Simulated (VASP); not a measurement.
# Si: vibrations by perturbation theory with LDA

The system is Si.

```
CELL_PARAMETERS angstrom
0.00000 2.71356 2.71356
2.71356 0.00000 2.71356
2.71356 2.71356 0.00000
ATOMIC_POSITIONS crystal
Si 0.75000 0.75000 0.75000
Si 0.50000 0.50000 0.50000
```

```
Program                : VASP 6.6.1
Task                   : vibrations by perturbation theory
Functional             : LDA
Potentials or basis    : VASP PAW LDA potentials, release 64 (Si)
Cutoff                 : 500 eV
k mesh                 : 8 × 8 × 8
Occupations            : fermi-dirac, width 0.1 eV
Spin                   : no spin polarisation
Dipole correction      : no
Further INCAR settings : ALGO = Normal; EDIFF = 1e-08; NBANDS = 11; IBRION = 8; NSW = 1
```

```json
{
 "Highest phonon frequency at Γ": "501 cm⁻¹"
}
```

Phonon frequencies in cm⁻¹ (negative: imaginary):
```
              q point        frequencies
(0.000, 0.000, 0.000)  0 0 0 501 501 501
```

Run time: 60 s on 1 thread of Intel Xeon 8481C, on a shared host, peak memory 0.2 GiB.

Caveat: the cell stands under pressure or tension, which shifts response properties.
